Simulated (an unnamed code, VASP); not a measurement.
Os3Au in VASP and in the unnamed code

```
CELL_PARAMETERS angstrom
0.00000 3.13773 3.13773
3.13773 0.00000 3.13773
3.13773 3.13773 0.00000
ATOMIC_POSITIONS crystal
Os 0.25000 0.25000 0.25000
Os 0.75000 0.75000 0.75000
Os 0.00000 0.00000 0.00000
Au 0.50000 0.50000 0.50000
```

Alike in both runs: functional PBE; k mesh 5 × 5 × 5; occupations gaussian, width 0.2 eV; no spin polarisation.

The unnamed code relaxed the structure, and its values are those at the end. VASP's run is a single point on that final structure, the one shown.

|  | VASP | unnamed code |
| --- | --- | --- |
| version | VASP 6.6.1 | unnamed code |
| potentials or method | VASP PAW PBE potentials, release 64 (Os, Au) | scalar-relativistic, plane waves, PAW |
| plane-wave cutoff (eV) | 600 | 420 |
| valence electrons in the cell | 35 | 67 |

The unnamed code gave:

- gap on the k mesh at the Fermi level (eV): none
- pressure (GPa): 0.0

Question: Estimate VASP's values.

Answer: gap on the k mesh at the Fermi level (eV): none; pressure (GPa): -0.2.

A gap of «none» marks a metal or a gap that the smearing closes. VASP's potentials hold 35 valence electrons a cell and the unnamed code's 67, so a difference there can come from the potentials and not from the codes.

Neither program's run includes spin-orbit coupling.

Time and hardware:

- unnamed code: 7.8 s of wall time on 1 thread of an Arm Neoverse V2, started by `dft run input.yaml --threads 1 --pin off --max-ram 2560MiB --backend cpu --events-out ev --progress --plain --runs-dir out`.

Each time is that of a single run on a host shared with other jobs, which can slow it. The unnamed code's time covers its whole relaxation, of 5 steps. The unnamed code was a development build.
